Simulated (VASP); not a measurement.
A run of VASP 6.6.1:

INCAR

```
PREC = Accurate ; ENCUT = 500
EDIFF = 1E-6 ; ISMEAR = 0
SIGMA = 0.1 ; LREAL = F
LASPH = T ; NELM = 200
ALGO = Normal ; ISIF = 2
LWAVE = F ; LCHARG = T
GGA = PE ; LELF = T
LVHAR = T ; NBANDS = 33
GGA_COMPAT = F ; LMAXMIX = 6
```

KPOINTS

```
Automatic mesh
0
Gamma
  4 4 4
```

The input POSCAR:

```
KPrBr4
1.0
    5.1540017607      0.0000000000      0.0000000000
    0.0000000000      5.1540017607      0.0000000000
    0.0000000000      0.0000000000      7.8147296755
K Pr Br
1 1 4
Direct
    0.5000000000      0.5000000000      0.5000000000
    0.0000000000      0.0000000000      0.0000000000
    0.5000000000      0.0000000000      0.7761317641
    0.0000000000      0.5000000000      0.2238682359
    0.5000000000      0.0000000000      0.2238682359
    0.0000000000      0.5000000000      0.7761317641
```

Potentials or basis: VASP PAW PBE potentials, release 64 (K_sv, Pr_3, Br), 4f in core.

Launch:

```bash
$ cat potpaw_PBE.64/K_sv/POTCAR potpaw_PBE.64/Pr_3/POTCAR potpaw_PBE.64/Br/POTCAR > POTCAR
$ mpirun -np 1 vasp_std > vasp.out
```

Hardware: 1 thread of Intel(R) Xeon(R) Platinum 8259CL CPU @ 2.50GHz (Skylake/Cascade Lake), on a shared host.

Task: How long does it take, and how much memory?

Result: Wall time 2.1 min on 1 thread of Intel(R) Xeon(R) Platinum 8259CL CPU @ 2.50GHz (Skylake/Cascade Lake) (shared host), peak memory 0.36 GiB. Counts: scf iterations 14, k points 18.
